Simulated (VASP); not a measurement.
# CdS (P6_3mc) in VASP: settings compared

Aim: see how the results for CdS move with the level of theory and the settings. Levels: PBE, B3LYP, r2SCANh. Tasks: single point.

Everything below comes from runs of VASP 6.6.1. Logs are shortened: lines on timing, memory, paths and dates and some standing lists are left out, and cuts for length are marked.

**1. The cell of the first run**

The structure is hexagonal, space group P6_3mc (No. 186). The conventional cell has a = 4.150 Å, b = 4.150 Å, c = 6.737 Å, α = 90.00°, β = 90.00°, γ = 120.00°. Cd (site symmetry 3m) has 4 S at 2.53 to 2.54 Å within 3.3 Å. Within 3.3 Å of S (site symmetry 3m) lie 4 Cd at 2.53 to 2.54 Å.

**2. Single point, PBE**

The input, INCAR:

```
SYSTEM = CdS
PREC = Accurate
ENCUT = 500
EDIFF = 1E-6
ISMEAR = -1
SIGMA = 0.02
LREAL = .FALSE.
LASPH = .TRUE.
NELM = 120
ALGO = Normal
ISIF = 2
LWAVE = .FALSE.
LCHARG = .FALSE.
GGA = PE
NBANDS = 26
GGA_COMPAT = .FALSE.
```

The input, KPOINTS:

```
Automatic mesh
0
G
  3 3 2
  0 0 0
```

The input, POSCAR:

```
CdS
1.0
    4.1500000000      0.0000000000      0.0000000000
   -2.0750000000      3.5940050000      0.0000000000
    0.0000000000      0.0000000000      6.7370000000
Cd S
2 2
Direct
    0.3333333333      0.6666666667      0.0000000000
    0.6666666667      0.3333333333      0.5000000000
    0.3333333333      0.6666666667      0.3750000000
    0.6666666667      0.3333333333      0.8750000000
```

Potentials or basis: VASP PAW PBE potentials, release 64 (Cd, S).

The run is started by

```bash
> cat potpaw_PBE.64/Cd/POTCAR potpaw_PBE.64/S/POTCAR > POTCAR
> mpirun -np 1 vasp_std > vasp.out
```

OUTCAR:

```text
SYSTEM = CdS
   PREC = Accurate
   ENCUT = 500
   EDIFF = 1E-6
   ISMEAR = -1
   LREAL = .FALSE.
   LASPH = .TRUE.
   NELM = 120
   ISIF = 2
   GGA = PE

 ion  position               nearest neighbor table
   1  0.333  0.667  0.000-   3 2.53   4 2.54   4 2.54   4 2.54
   2  0.667  0.333  0.500-   4 2.53   3 2.54   3 2.54   3 2.54
   3  0.333  0.667  0.375-   1 2.53   2 2.54   2 2.54   2 2.54
   4  0.667  0.333  0.875-   2 2.53   1 2.54   1 2.54   1 2.54

  LATTYP: Found a hexagonal cell.
 ALAT       =     4.1500000000
 C/A-ratio  =     1.6233734940

  Lattice vectors:

 A1 = (   4.1500000000,   0.0000000000,   0.0000000000)
 A2 = (  -2.0750000000,   3.5940050000,   0.0000000000)
 A3 = (   0.0000000000,   0.0000000000,   6.7370000000)

Analysis of symmetry for initial positions (statically):
=====================================================================
 Subroutine PRICEL returns:
 Original cell was already a primitive cell.

 Routine SETGRP: Setting up the symmetry group for a
 hexagonal supercell.

 Subroutine GETGRP returns: Found 12 space group operations
 (whereof  6 operations were pure point group operations)
 out of a pool of 24 trial point group operations.

The static configuration has the point symmetry C_3v.
 The point group associated with its full space group is C_6v.

Analysis of symmetry for dynamics (positions and initial velocities):
=====================================================================
 Subroutine PRICEL returns:
 Original cell was already a primitive cell.

 Routine SETGRP: Setting up the symmetry group for a
 hexagonal supercell.

 Subroutine GETGRP returns: Found 12 space group operations
 (whereof  6 operations were pure point group operations)
 out of a pool of 24 trial point group operations.

The dynamic configuration has the point symmetry C_3v.
 The point group associated with its full space group is C_6v.

 Subroutine INISYM returns: Found 12 space group operations
 (whereof  6 operations are pure point group operations),
 and found     1 'primitive' translations

----------------------------------------------------------------------------------------

                                     Primitive cell

  volume of cell :     100.4832

  direct lattice vectors                    reciprocal lattice vectors
     4.150000000  0.000000000  0.000000000     0.240963855  0.139120563  0.000000000
    -2.075000000  3.594005000  0.000000000     0.000000000  0.278241127  0.000000000
     0.000000000  0.000000000  6.737000000     0.000000000  0.000000000  0.148434021

  length of vectors
     4.150000000  4.149999631  6.737000000     0.278241102  0.278241127  0.148434021

  position of ions in fractional coordinates (direct lattice)
     0.333333333  0.666666667  0.000000000
     0.666666667  0.333333333  0.500000000
     0.333333333  0.666666667  0.375000000
     0.666666667  0.333333333  0.875000000

  ion indices of the primitive-cell ions
   primitive index   ion index
                 1           1
                 2           2
                 3           3
                 4           4

----------------------------------------------------------------------------------------

 KPOINTS: Automatic mesh

Automatic generation of k-mesh.
 Grid dimensions read from file:
 generate k-points for:    3    3    2

 Generating k-lattice:

  Cartesian coordinates                     Fractional coordinates (reciprocal lattice)
     0.080321285  0.046373521  0.000000000     0.333333333 -0.000000000  0.000000000
     0.000000000  0.092747042  0.000000000     0.000000000  0.333333333  0.000000000
     0.000000000  0.000000000  0.074217011     0.000000000  0.000000000  0.500000000

  Length of vectors
     0.092747034  0.092747042  0.074217011

  Shift w.r.t. Gamma in fractional coordinates (k-lattice)
     0.000000000  0.000000000  0.000000000

 Subroutine IBZKPT returns following result:
 ===========================================

 Found      6 irreducible k-points:

 Following reciprocal coordinates:
            Coordinates               Weight
  0.000000  0.000000  0.000000      1.000000
  0.333333 -0.000000  0.000000      6.000000
  0.333333  0.333333  0.000000      2.000000
  0.000000  0.000000  0.500000      1.000000
  0.333333 -0.000000  0.500000      6.000000
  0.333333  0.333333  0.500000      2.000000
   k-points           NKPTS =      6   k-points in BZ     NKDIM =      6   number of bands    NBANDS=     26
   number of dos      NEDOS =    301   number of ions     NIONS =      4
   total plane-waves  NPLWV =  45000
   dimension x,y,z NGX =    30 NGY =   30 NGZ =   50
   dimension x,y,z NGXF=    60 NGYF=   60 NGZF=  100
   ions per type =               2   2
   NGX,Y,Z   is equivalent  to a cutoff of  12.02, 12.02, 12.34 a.u.
   NGXF,Y,Z  is equivalent  to a cutoff of  24.04, 24.04, 24.68 a.u.
 SYSTEM =  CdS
   PREC   = accura    normal or accurate (medium, high low for compatibility)
   ISTART =      0    job   : 0-new  1-cont  2-samecut
   ICHARG =      2    charge: 1-file 2-atom 10-const
   ISPIN  =      1    spin polarized calculation?
   LNONCOLLINEAR =      F non collinear calculations
   LSORBIT =      F    spin-orbit coupling
   LASPH  =      T    aspherical Exc in radial PAW
   ENCUT  =  500.0 eV  36.75 Ry    6.06 a.u.   7.57  7.57 12.28*2*pi/ulx,y,z
   NELM   =    120;   NELMIN=  2; NELMDL= -5     # of ELM steps
   EDIFF  = 0.1E-05   stopping-criterion for ELM
   LREAL  =      F    real-space projection
   EDIFFG = 0.1E-04   stopping-criterion for IOM
   NSW    =      0    number of steps for IOM
   IBRION =     -1    ionic relax: 0-MD 1-quasi-New 2-CG
   NFREE  =      0    steps in history (QN), initial steepest desc. (CG)
   ISIF   =      2    stress and relaxation
   ISYM   =      2    0-nonsym 1-usesym 2-fastsym
   POTIM  = 0.5000    time-step for ionic-motion
   TEBEG  =    0.0;   TEEND  =   0.0 temperature during run
   PSTRESS=    0.0 pullay stress
   NELECT =      36.0000    total number of electrons
   NUPDOWN=      -1.0000    fix difference up-down
   EMIN   =  10.00;   EMAX   =-10.00  energy-range for DOS
   EFERMI =   0.00;   METHOD = LEGACY
   ISMEAR =    -1;   SIGMA  =   0.02  broadening in eV -4-tet -1-fermi 0-gaus
   EFERMI_NEDOS =   21; number of points for ismear=-14 and -15
   IALGO  =     38    algorithm
   IMIX   =      4    mixing-type and parameters
     AMIX     =   0.40;   BMIX     =  1.00
     AMIX_MAG =   1.60;   BMIX_MAG =  1.00
  volume/ion in A,a.u.               =      25.12       169.52
  Fermi-wavevector in a.u.,A,eV,Ry     =   1.162727  2.197236 18.394191  1.351935
  Thomas-Fermi vector in A             =   2.299285
   LORBIT       =      0    0 simple, 1 ext, 2 COOP (PROOUT), +10 PAW based schemes
   GGA     = PE    functional components
   LHFCALC =     F    Hartree Fock is set to
   AEXX    =    0.0000 exact exchange contribution
   IVDW    =     0    specifies the selected vdW correction
   LEPSILON=     F    determine dielectric tensor
   LRPA    =     F    only Hartree local field effects (RPA)
 non-spin polarized calculation
  energy-cutoff  :      500.00
  volume of cell :      100.48
 maximum number of plane-waves:      2559
 NGX is ok and might be reduce to    30

 number of electron      35.9999973 magnetization

 Free energy of the ion-electron system (eV)
  ---------------------------------------------------
  ext. energy  EPLUGINS =         0.00000000
  ---------------------------------------------------
  free energy    TOTEN  =       -12.11002864 eV

  energy without entropy =      -12.11002864  energy(sigma->0) =      -12.11002864

 E-fermi :   1.7453     XC(G=0):  -9.0680

 val. band max:        1.2486903758   @ k =   0.0000   0.0000   0.0000
 cond. band min:       2.4261955977   @ k =   0.0000   0.0000   0.0000
 fundamental gap:      1.1775052219
 Fermi energy:         1.7453097192

 k-point     1 :       0.0000    0.0000    0.0000
  band No.  band energies     occupation
      1     -11.0456      2.00000
      2     -10.6195      2.00000
      3      -6.4670      2.00000
      4      -6.4424      2.00000
      5      -6.4424      2.00000
      6      -6.3575      2.00000
[... 18 lines left out ...]
     25       8.8092      0.00000
     26       8.9424      0.00000

 k-point     2 :       0.3333   -0.0000    0.0000
  band No.  band energies     occupation
      1     -10.7532      2.00000
      2     -10.5160      2.00000
      3      -6.3786      2.00000
      4      -6.3553      2.00000
      5      -6.2401      2.00000
      6      -6.2020      2.00000
[... 18 lines left out ...]
     25       9.5655      0.00000
     26      10.0504      0.00000

 k-point     3 :       0.3333    0.3333    0.0000
  band No.  band energies     occupation
      1     -10.5376      2.00000
      2     -10.5376      2.00000
      3      -6.3888      2.00000
      4      -6.2224      2.00000
      5      -6.2224      2.00000
      6      -6.1479      2.00000
[... 18 lines left out ...]
     25       9.8875      0.00000
     26       9.8875      0.00000

 k-point     4 :       0.0000    0.0000    0.5000
  band No.  band energies     occupation
      1     -10.8283      2.00000
      2     -10.8283      2.00000
      3      -6.4068      2.00000
      4      -6.4068      2.00000
      5      -6.4068      2.00000
      6      -6.4068      2.00000
[... 18 lines left out ...]
     25       8.0478      0.00000
     26       8.0478      0.00000

 k-point     5 :       0.3333   -0.0000    0.5000
  band No.  band energies     occupation
      1     -10.6252      2.00000
      2     -10.6252      2.00000
      3      -6.3334      2.00000
      4      -6.3334      2.00000
      5      -6.2775      2.00000
      6      -6.2775      2.00000
[... 18 lines left out ...]
     25       9.3651      0.00000
     26       9.3651      0.00000

 k-point     6 :       0.3333    0.3333    0.5000
  band No.  band energies     occupation
      1     -10.5265      2.00000
      2     -10.5265      2.00000
      3      -6.2777      2.00000
      4      -6.2777      2.00000
      5      -6.2535      2.00000
      6      -6.2535      2.00000
[... 18 lines left out ...]
     25      10.5718      0.00000
     26      10.5718      0.00000

------------------------ aborting loop because EDIFF is reached ----------------------------------------

  FORCE on cell =-STRESS in cart. coord.  units (eV):
  Direction    XX          YY          ZZ          XY          YZ          ZX
  --------------------------------------------------------------------------------------
  -------------------------------------------------------------------------------------
  Total        1.7597599      1.7597594      1.6199485      0.0000000      0.0000000      0.0000000
  in kB       28.0589018     28.0588951     25.8296464      0.0000000      0.0000000      0.0000000
  external PRESSURE =      27.3158144 kB  Pullay stress =       0.0000000 kB

 VOLUME and BASIS-vectors are now :
 -----------------------------------------------------------------------------
  energy-cutoff  :      500.00
  volume of cell :      100.48
      direct lattice vectors                 reciprocal lattice vectors
     4.150000000  0.000000000  0.000000000     0.240963855  0.139120563  0.000000000
    -2.075000000  3.594005000  0.000000000     0.000000000  0.278241127  0.000000000
     0.000000000  0.000000000  6.737000000     0.000000000  0.000000000  0.148434021

 POSITION                                       TOTAL-FORCE (eV/Angst)
 -----------------------------------------------------------------------------------
     -0.00000      2.39600      0.00000         0.000000     -0.000000     -0.019129
      2.07500      1.19800      3.36850        -0.000000      0.000000     -0.019129
     -0.00000      2.39600      2.52637        -0.000000     -0.000000      0.019129
      2.07500      1.19800      5.89487         0.000000      0.000000      0.019129
 -----------------------------------------------------------------------------------
    total drift:                               -0.000000     -0.000000     -0.000647

  FREE ENERGIE OF THE ION-ELECTRON SYSTEM (eV)
  ---------------------------------------------------
  free  energy   TOTEN  =       -12.1100286373 eV

  energy  without entropy=      -12.1100286373  energy(sigma->0) =      -12.11002864
```

Wall time 18 s (1 thread of Intel Xeon 8481C, shared host); peak memory 0.2 GiB.

What came out:

* Free energy: -12.1100 eV
* Pressure: 2.7 GPa
* Largest force: 0.019 eV/Å
* Band gap on the k mesh: 1.18 eV

Forces in eV/Å, atoms in the order of the input:
```
Cd   0.000  0.000 -0.019
Cd   0.000  0.000 -0.019
S    0.000  0.000  0.019
S    0.000  0.000  0.019
```

Caveat: the k points lie up to 0.58 Å⁻¹ apart.

**3. Single point, B3LYP**

POSCAR is that of step 2.

The input, INCAR.step1:

```
SYSTEM = CdS
PREC = Accurate
ENCUT = 400
EDIFF = 1E-5
ISMEAR = -1
SIGMA = 0.02
LREAL = .FALSE.
LASPH = .TRUE.
NELM = 120
ALGO = Normal
ISIF = 2
LWAVE = .TRUE.
LCHARG = .FALSE.
NBANDS = 26
GGA = PE
GGA_COMPAT = .FALSE.
```

The input, INCAR.step2:

```
SYSTEM = CdS
PREC = Accurate
ENCUT = 400
EDIFF = 1E-6
ISMEAR = -1
SIGMA = 0.02
LREAL = .FALSE.
LASPH = .TRUE.
NELM = 120
ALGO = Normal
ISIF = 2
LWAVE = .FALSE.
LCHARG = .FALSE.
GGA = B3
LHFCALC = .TRUE.
AEXX = 0.2
AGGAX = 0.72
AGGAC = 0.81
ALDAC = 0.19
PRECFOCK = Normal
NBANDS = 26
ISTART = 1
GGA_COMPAT = .FALSE.
```

KPOINTS is that of step 2.

Potentials or basis: VASP PAW PBE potentials, release 64 (Cd, S).

The run is started by

```bash
> cat potpaw_PBE.64/Cd/POTCAR potpaw_PBE.64/S/POTCAR > POTCAR
> cp INCAR.step1 INCAR
> mpirun -np 1 vasp_std > vasp.out
> cp INCAR.step2 INCAR
> mpirun -np 1 vasp_std > vasp.out
```

Run time: 5.8 min. Hardware: 1 thread of Intel Xeon 8481C, shared host; peak memory 0.2 GiB.

Results (log left out):

```
Free energy            : -13.8153 eV
Pressure               : 3.7 GPa
Largest force          : 0.026 eV/Å
Band gap on the k mesh : 2.58 eV
```

Forces on the atoms (eV/Å):
```
Cd   0.000  0.000 -0.026
Cd   0.000  0.000 -0.026
S    0.000  0.000  0.026
S    0.000  0.000  0.026
```

Levels at points of the mesh, in eV from the valence-band top:
| k point | band 16 | band 17 | band 18 | band 19 | band 20 | band 21 |
| --- | --- | --- | --- | --- | --- | --- |
| (0.00, 0.00, 0.00) | -0.02 | 0.00 | 0.00 | 2.58 | 4.25 | 8.01 |
| (0.00, 0.00, 0.50) | -0.42 | -0.42 | -0.42 | 4.29 | 4.29 | 7.76 |

Caveat: the k points lie up to 0.58 Å⁻¹ apart; the PAW data sets were made with another functional, which shifts forces and pressure a little.

**4. Single point, r2SCANh**

POSCAR is that of step 3.

The input, INCAR.step1:

```
ALGO     = Normal         # electronic algorithm
EDIFF    = 1E-5           # SCF threshold, eV
ENCUT    = 440            # plane-wave cutoff, eV
GGA      = PE             # functional
GGA_COMPAT= False        
ISIF     = 2              # what is computed and relaxed
ISMEAR   = -1             # smearing method
LASPH    = True           # aspherical terms in the spheres
LCHARG   = False          # write CHGCAR
LREAL    = False          # projectors in reciprocal space
LWAVE    = True           # write WAVECAR
NBANDS   = 26             # bands
NELM     = 120            # most SCF steps
PREC     = Accurate       # precision mode
SIGMA    = 0.02           # smearing width, eV
```

The input, INCAR.step2:

```
AEXX     = 0.1            # exact-exchange fraction
ALGO     = Normal         # electronic algorithm
EDIFF    = 1E-6           # SCF threshold, eV
ENCUT    = 440            # plane-wave cutoff, eV
GGA_COMPAT= False        
ISIF     = 2              # what is computed and relaxed
ISMEAR   = -1             # smearing method
ISTART   = 1            
LASPH    = True           # aspherical terms in the spheres
LCHARG   = False          # write CHGCAR
LHFCALC  = True           # exact exchange
LMIXTAU  = True         
LREAL    = False          # projectors in reciprocal space
LWAVE    = False          # write WAVECAR
METAGGA  = R2SCAN         # meta-GGA
NBANDS   = 26             # bands
NELM     = 120            # most SCF steps
PREC     = Accurate       # precision mode
PRECFOCK = Normal       
SIGMA    = 0.02           # smearing width, eV
```

The input, KPOINTS:

```
k-points
0
Gamma
  3 3 2
```

The run is started by

```bash
> cat potpaw_PBE.64/Cd/POTCAR potpaw_PBE.64/S/POTCAR > POTCAR
> cp INCAR.step1 INCAR
> mpirun -np 1 vasp_std > vasp.out
> cp INCAR.step2 INCAR
> mpirun -np 1 vasp_std > vasp.out
```

It took 7.8 min on 1 thread of Intel Xeon 8481C, shared host; peak memory 0.21 GiB.

The run converged. Its results:

- Free energy: -56.2541 eV
- Pressure: 0.8 GPa
- Largest force: 0.029 eV/Å
- Band gap on the k mesh: 2.28 eV

Forces in eV/Å, atoms in the order of the input:
```
Cd   0.000  0.000 -0.029
Cd   0.000  0.000 -0.029
S    0.000  0.000  0.029
S    0.000  0.000  0.029
```

Stress tensor (GPa, compression positive):
```
0.89 0.00 0.00
0.00 0.89 0.00
0.00 0.00 0.67
```

Levels at points of the mesh, in eV from the valence-band top:
```
           k point  band 15  band 16  band 17  band 18  band 19  band 20  band 21  band 22
(0.00, 0.00, 0.00)    -0.80    -0.03     0.00     0.00     2.28     3.91     7.67     7.67
(0.00, 0.00, 0.50)    -0.41    -0.41    -0.41    -0.41     3.96     3.96     7.33     7.33
```

Caveat: the k points lie up to 0.58 Å⁻¹ apart; the PAW data sets were made with another functional, which shifts forces and pressure a little.

**5. Summary**

```csv
level,cutoff (eV),grid for exact exchange (PRECFOCK),share of exact exchange,gap on the mesh (eV),pressure (GPa),largest force (eV/Å)
PBE,500,-,-,1.18,2.7,0.02
B3LYP,400,Normal,0.2,2.58,3.7,0.03
r2SCANh,440,Normal,0.1,2.28,0.8,0.03
```

Alike in all rows: task single point; potentials or basis VASP PAW PBE potentials, release 64 (Cd, S); no spin polarisation; cell as given; k mesh 3 × 3 × 2; smearing fermi-dirac 0.02 eV.

Caveats: all runs use coarse meshes; the PAW data sets were made with another functional, which shifts forces and pressure a little (at least some runs).

Absolute energies hang on the potentials; compare differences alone.
